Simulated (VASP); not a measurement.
Set up this calculation in VASP 6.6.1, as the native input.

- Task: single point
- Functional: r2SCAN
- Dispersion: D3(BJ)
- Potentials or basis: VASP PAW PBE potentials, release 64 (C, N, H)
- Cutoff: 520 eV
- k mesh: 2 × 2 × 1
- Occupations: gaussian, width 0.05 eV
- Spin: no spin polarisation
- Dipole correction: no
- Further INCAR settings: LREAL = Auto; ALGO = Normal; EDIFF = 1e-07; NBANDS = 55

HC18N, a slab with vacuum:

```
C N H
1.0
     7.39800    0.00000    0.00000
    -3.69900    6.40686    0.00000
     0.00000    0.00000   12.00000
C N H
18 1 1
Direct
  0.00217 0.99919 0.10103
  0.22878 0.11564 0.08216
  0.00135 0.33167 0.07569
  0.22356 0.44200 0.07533
  0.00142 0.66407 0.06984
  0.22267 0.77168 0.07678
  0.32914 0.99366 0.10083
  0.56359 0.11392 0.10571
  0.33627 0.33127 0.07570
  0.56029 0.44378 0.07323
  0.33515 0.66410 0.07713
  0.55959 0.77734 0.07947
  0.67066 0.99725 0.08350
  0.88796 0.11182 0.08064
  0.67102 0.33643 0.07830
  0.88939 0.44282 0.07104
  0.67137 0.66539 0.07446
  0.88967 0.77172 0.07596
  0.43802 0.05004 0.20636
  0.99941 0.99472 0.19433
```

The input as run:

POSCAR

```
HC18N
1.0
    7.3980000000      0.0000000000      0.0000000000
   -3.6990000000      6.4068560000      0.0000000000
    0.0000000000      0.0000000000     12.0000000000
C N H
18 1 1
Direct
    0.0021709281     -0.0008063422      0.1010289678
    0.2287769432      0.1156436199      0.0821611691
    0.0013479761      0.3316706744      0.0756932223
    0.2235581887      0.4420037915      0.0753337338
    0.0014170694      0.6640679857      0.0698415910
    0.2226719406      0.7716798569      0.0767824919
    0.3291395162     -0.0063401540      0.1008282683
    0.5635890122      0.1139207053      0.1057108398
    0.3362717617      0.3312705473      0.0756981430
    0.5602875349      0.4437773815      0.0732348702
    0.3351493680      0.6640992595      0.0771293260
    0.5595864960      0.7773386597      0.0794697997
    0.6706626281     -0.0027493437      0.0835025309
    0.8879618066      0.1118244599      0.0806417351
    0.6710246219      0.3364253261      0.0782968963
    0.8893863554      0.4428155374      0.0710388328
    0.6713723904      0.6653886046      0.0744612295
    0.8896711445      0.7717180656      0.0759575814
    0.4380216025      0.0500449787      0.2063629936
   -0.0005858244     -0.0052751640      0.1943257175
```

INCAR.step1

```
SYSTEM = HC18N
  PREC = Accurate
  ENCUT = 520
  ISMEAR = 0
  SIGMA = 0.05
  LREAL = Auto
  LASPH = .TRUE.
  NELM = 80
  NBANDS = 55
  GGA = PE
  ALGO = Normal
  EDIFF = 1E-4
  LWAVE = .TRUE.
  LCHARG = .FALSE.
```

INCAR.step2

```
SYSTEM = HC18N
  PREC = Accurate
  ENCUT = 520
  EDIFF = 1E-7
  ISMEAR = 0
  SIGMA = 0.05
  LREAL = Auto
  LASPH = .TRUE.
  NELM = 80
  ALGO = Normal
  ISIF = 2
  LWAVE = .FALSE.
  LCHARG = .FALSE.
  METAGGA = R2SCAN
  LMIXTAU = .TRUE.
  IVDW = 12
  VDW_S6 = 1.0
  VDW_S8 = 0.78981345
  VDW_A1 = 0.49484001
  VDW_A2 = 5.73083694
  NBANDS = 55
  ISTART = 1
```

KPOINTS

```
Automatic mesh
0
G
  2 2 1
  0 0 0
```

Potentials or basis: VASP PAW PBE potentials, release 64 (C, N, H).

Command:

```console
$ cat potpaw_PBE.64/C/POTCAR potpaw_PBE.64/N/POTCAR potpaw_PBE.64/H/POTCAR > POTCAR
$ cp INCAR.step1 INCAR
$ mpirun -np 1 vasp_std > vasp.out
$ cp INCAR.step2 INCAR
$ mpirun -np 1 vasp_std > vasp.out
```

Results of the run:

| Item | Value |
| --- | --- |
| Largest force | 0.227 eV/Å |
| Band gap on the k mesh | 0.37 eV (least direct gap 0.47 eV) |
| Dispersion energy per atom | -0.033 eV |

Caveat: the k points lie up to 0.49 Å⁻¹ apart; there is no dipole correction, which matters where the two faces differ; the PAW data sets were made with another functional, which shifts forces and pressure a little.

Wall time 11 min on 1 thread of AMD EPYC 9R45 96-Core Processor (Zen 5) (shared host), peak memory 0.68 GiB.
